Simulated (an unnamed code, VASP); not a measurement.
TaAs: VASP beside the unnamed code

Contents of INCAR:

```
SYSTEM = TaAs
PREC     = Accurate       ! precision mode
ENCUT    = 500            ! plane-wave cutoff, eV
EDIFF    = 1E-6           ! SCF threshold, eV
ISMEAR   = 0              ! smearing method
SIGMA    = 0.15           ! smearing width, eV
LREAL    = .FALSE.        ! projectors in reciprocal space
LASPH    = .TRUE.         ! aspherical terms in the spheres
NELM     = 120            ! most SCF steps
ALGO     = Normal         ! electronic algorithm
ISIF     = 2              ! what is computed and relaxed
LWAVE    = .FALSE.        ! write WAVECAR
LCHARG   = .FALSE.        ! write CHGCAR
GGA      = PE             ! functional
NBANDS   = 42             ! bands
GGA_COMPAT= .FALSE.
```

The input KPOINTS:

```
Automatic mesh
0
G
  13 13 4
  0 0 0
```

The input POSCAR:

```
TaAs
1.0
   -3.4628971701      0.0000000000      0.0000000000
    0.0000000000     -3.4628971701      0.0000000000
    0.0000000000      0.0000000000     11.7345878949
Ta As
4 4
Direct
    0.5000000000      1.0000000000      0.5001741996
    0.0000000000      0.5000000000      0.0001741996
    0.0000000000      0.0000000000      0.7501741996
    0.5000000000      0.5000000000      0.2501741996
    0.0000000000      0.5000000000      0.5824252204
    0.5000000000      1.0000000000      0.0824252204
    0.5000000000      0.5000000000      0.8324252204
    1.0000000000      1.0000000000      0.3324252204
```

Input for the unnamed code:

```yaml
crystal:
  lattice:
    - [-3.4628971701, 0.0, 0.0]
    - [0.0, -3.4628971701, 0.0]
    - [0.0, 0.0, 11.7345878949]
  atoms:
    - { symbol: Ta, position: [0.5, 1.0, 0.5001741996] }
    - { symbol: Ta, position: [0.0, 0.5, 0.0001741996] }
    - { symbol: Ta, position: [0.0, 0.0, 0.7501741996] }
    - { symbol: Ta, position: [0.5, 0.5, 0.2501741996] }
    - { symbol: As, position: [0.0, 0.5, 0.5824252204] }
    - { symbol: As, position: [0.5, 1.0, 0.0824252204] }
    - { symbol: As, position: [0.5, 0.5, 0.8324252204] }
    - { symbol: As, position: [1.0, 1.0, 0.3324252204] }
basis:
  ecutwfc: 420
kpoints:
  mp_grid: { grid: [13, 13, 4] }
hamiltonian:
  xc: pbe
scf:
  occupations: { method: gaussian, width: 0.15 }
output:
  forces: true
  stress: true
  eigenvalues: true
```

Alike in both runs: task single point; functional PBE; k mesh 13 × 13 × 4; occupations gaussian, width 0.15 eV; no spin polarisation.

|  | VASP | unnamed code |
| --- | --- | --- |
| version | VASP 6.6.1 | unnamed code |
| potentials or method | VASP PAW PBE potentials, release 64 (Ta_pv, As) | scalar-relativistic, plane waves, PAW |
| plane-wave cutoff (eV) | 500 | 420 |
| valence electrons in the cell | 64 | 112 |

```tsv
	VASP	unnamed code	unnamed code less VASP
gap on the k mesh at the Fermi level (eV)	none	none	-
pressure (GPa)	0.4	0.0	-0.43
```

A gap of «none» marks a metal or a gap that the smearing closes. The functional is the same, so the differences come from potentials, cutoffs and numerics. VASP's potentials hold 64 valence electrons a cell and the unnamed code's 112, so a difference there can come from the potentials and not from the codes.

Neither program's run includes spin-orbit coupling.

Time and hardware:

|  | VASP | unnamed code |
| --- | --- | --- |
| wall time | not given | 16 s |
| run on | 1 core | 2 threads |
| processor | virtual AMD Turin | virtual AMD Turin (Zen 5) |
| launch command | `mpirun -np 1 vasp_std > vasp.out` | `dft run input.yaml --threads 2 --pin off --max-ram 5120MiB --backend cpu --events-out ev --progress --plain --runs-dir out` |

Each time is that of a single run on a host shared with other jobs, which can slow it. A run may also have computed things that aren't shown. The unnamed code was a development build.
